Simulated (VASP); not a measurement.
# Si3IrRu (P4/mmm) in VASP: notebook, part 2 of 2

VASP 6.6.1. The steps go on from the part before.

**5. Single point, PBE**

This run uses another cell than the first one, of 15.69 Å³/atom.

INCAR reads:

```
SYSTEM = Si3IrRu
PREC = Accurate
ENCUT = 500
EDIFF = 1E-6
ISMEAR = 0
SIGMA = 0.2
LREAL = .FALSE.
LASPH = .TRUE.
NELM = 120
ALGO = Normal
ISIF = 2
LWAVE = .FALSE.
LCHARG = .FALSE.
GGA = PE
NBANDS = 26
GGA_COMPAT = .FALSE.
```

KPOINTS reads:

```
Automatic mesh
0
G
  5 5 3
  0 0 0
```

POSCAR reads:

```
Si3IrRu
1.0
    3.2579201247      0.0000000000      0.0000000000
    0.0000000000      3.2579201247      0.0000000000
    0.0000000000      0.0000000000      7.3890817528
Si Ru Ir
3 1 1
Direct
    0.0000000000      0.0000000000      0.1753499760
    0.0000000000      0.0000000000      0.8246500240
    0.0000000000      0.0000000000      0.5000000000
    0.5000000000      0.5000000000      0.0000000000
    0.5000000000      0.5000000000      0.5000000000
```

Potentials or basis: VASP PAW PBE potentials, release 64 (Si, Ru_pv, Ir).

Started as:

```bash
cat potpaw_PBE.64/Si/POTCAR potpaw_PBE.64/Ru_pv/POTCAR potpaw_PBE.64/Ir/POTCAR > POTCAR
mpirun -np 1 vasp_std > vasp.out
```

OUTCAR:

```text
SYSTEM = Si3IrRu
   PREC = Accurate
   ENCUT = 500
   EDIFF = 1E-6
   ISMEAR = 0
   LREAL = .FALSE.
   LASPH = .TRUE.
   NELM = 120
   ISIF = 2
   GGA = PE

 ion  position               nearest neighbor table
   1  0.000  0.000  0.175-   3 2.40   2 2.59   4 2.64   4 2.64   4 2.64   4 2.64
   2  0.000  0.000  0.825-   3 2.40   1 2.59   4 2.64   4 2.64   4 2.64   4 2.64
   3  0.000  0.000  0.500-   5 2.30   5 2.30   5 2.30   5 2.30   1 2.40   2 2.40
   4  0.500  0.500  0.000-   1 2.64   2 2.64   1 2.64   2 2.64   1 2.64   2 2.64   1 2.64   2 2.64

   5  0.500  0.500  0.500-   3 2.30   3 2.30   3 2.30   3 2.30

  LATTYP: Found a simple tetragonal cell.
 ALAT       =     3.2579201247
 C/A-ratio  =     2.2680364987

  Lattice vectors:

 A1 = (   3.2579201247,   0.0000000000,   0.0000000000)
 A2 = (   0.0000000000,   3.2579201247,   0.0000000000)
 A3 = (   0.0000000000,   0.0000000000,   7.3890817528)

Analysis of symmetry for initial positions (statically):
=====================================================================
 Subroutine PRICEL returns:
 Original cell was already a primitive cell.

[... 165 lines left out ...]
 val. band max:        8.9346571641   @ k =   0.4000   0.0000   0.3333
 cond. band min:       9.0387365150   @ k =   0.4000   0.2000   0.3333
 fundamental gap:      0.1040793509
 Fermi energy:         9.0018590854

 k-point     1 :       0.0000    0.0000    0.0000
  band No.  band energies     occupation
      1     -33.7194      2.00000
      2     -33.7194      2.00000
      3     -33.2877      2.00000
      4      -3.5641      2.00000
      5      -1.4142      2.00000
      6       0.1463      2.00000
[... 337 lines left out ...]
     25      12.9261      0.00000
     26      14.1571      0.00000

------------------------ aborting loop because EDIFF is reached ----------------------------------------

  FORCE on cell =-STRESS in cart. coord.  units (eV):
  Direction    XX          YY          ZZ          XY          YZ          ZX
  --------------------------------------------------------------------------------------
  -------------------------------------------------------------------------------------
  Total        0.2090510      0.2090510     -0.0345039      0.0000000      0.0000000      0.0000000
  in kB        4.2706259      4.2706259     -0.7048673      0.0000000      0.0000000      0.0000000
  external PRESSURE =       2.6121282 kB  Pullay stress =       0.0000000 kB

 VOLUME and BASIS-vectors are now :
 -----------------------------------------------------------------------------
  energy-cutoff  :      500.00
  volume of cell :       78.43
      direct lattice vectors                 reciprocal lattice vectors
     3.257920125  0.000000000  0.000000000     0.306944296  0.000000000  0.000000000
     0.000000000  3.257920125  0.000000000     0.000000000  0.306944296  0.000000000
     0.000000000  0.000000000  7.389081753     0.000000000  0.000000000  0.135334813

 POSITION                                       TOTAL-FORCE (eV/Angst)
 -----------------------------------------------------------------------------------
      0.00000      0.00000      1.29568        -0.000000      0.000000     -0.012960
      0.00000      0.00000      6.09341         0.000000      0.000000      0.012960
      0.00000      0.00000      3.69454        -0.000000     -0.000000      0.000000
      1.62896      1.62896      0.00000        -0.000000     -0.000000      0.000000
      1.62896      1.62896      3.69454        -0.000000     -0.000000      0.000000
 -----------------------------------------------------------------------------------
    total drift:                                0.000000     -0.000000     -0.000000

  FREE ENERGIE OF THE ION-ELECTRON SYSTEM (eV)
  ---------------------------------------------------
  free  energy   TOTEN  =       -32.9718003876 eV

  energy  without entropy=      -32.8993368416  energy(sigma->0) =      -32.93556861
```

stdout:

```text
POSCAR found type information on POSCAR SiRuIr
 POSCAR found :  3 types and       5 ions
 scaLAPACK will be used
 LDA part: xc-table for (Slater+PW92), standard interpolation
 POSCAR, INCAR and KPOINTS ok, starting setup
 FFT: planning ... GRIDC
 FFT: planning ... GRID_SOFT
 FFT: planning ... GRID
 WAVECAR not read
 entering main loop
```

It took 30 s on 1 thread of Intel Xeon 8481C, shared host; peak memory 0.19 GiB.

What came out:

```yaml
Free_energy: -32.9718 eV
Pressure: 0.3 GPa
Largest_force: 0.013 eV/Å
Band_gap_on_the_k_mesh: zero (an odd number of electrons rules out a gap without spin polarisation)
```

Forces on the atoms (eV/Å):
```
Si   0.000  0.000 -0.013
Si   0.000  0.000  0.013
Si   0.000  0.000  0.000
Ru   0.000  0.000  0.000
Ir   0.000  0.000  0.000
```

Stress tensor (GPa, compression positive):
```
 0.43  0.00  0.00
 0.00  0.43  0.00
 0.00  0.00 -0.07
```

Levels at points of the mesh, in eV from the Fermi level:
```csv
k point,band 15,band 16,band 17,band 18,band 19,band 20
"(0.00, 0.00, 0.00)",-1.45,-1.37,-0.69,0.70,0.70,1.64
```

Caveat: the k points lie up to 0.39 Å⁻¹ apart, too coarse for converged energies and pressures of a metal; spin-orbit coupling is left out, which moves the levels of the heavy elements; an odd number of electrons without spin polarisation forces a metal; a magnetic or distorted state may lie lower.

**6. Summary**

```csv
task,cell,k mesh,smearing,gap on the mesh (eV),pressure (GPa),largest force (eV/Å)
relaxation of cell and atoms,"relaxed from a = 3.383, b = 3.383, c = 7.292 Å, 5 atoms, atomic positions A",5 × 5 × 3,gaussian 0.2 eV,none,0.1,0.06
single point,"a = 3.232, b = 3.232, c = 7.615 Å, 5 atoms, atomic positions B",10 × 10 × 4,gaussian 0.1 eV,none,0.2,0.01
single point,"a = 4.783, b = 4.783, c = 4.475 Å, 5 atoms, atomic positions C",4 × 4 × 3,gaussian 0.2 eV,none,0.4,-
single point,"a = 3.258, b = 3.258, c = 7.389 Å, 5 atoms, atomic positions D",5 × 5 × 3,gaussian 0.2 eV,none,0.3,0.01
```

Alike in all rows: level PBE; potentials or basis VASP PAW PBE potentials, release 64 (Si, Ru_pv, Ir); no spin polarisation; cutoff (eV) 500.

Caveats: some runs use coarse meshes; spin-orbit coupling is left out, which moves the levels of the heavy elements; an odd number of electrons without spin polarisation forces a metal; a magnetic or distorted state may lie lower; the relaxation stopped at a loose force limit of 0.08 eV/Å, so its end isn't a converged minimum (at least some runs).

Total energies depend on the potentials used, so only differences within one code and one set of settings carry meaning.

The gap in the log of VASP goes by the Fermi energy; the results here count the filled bands.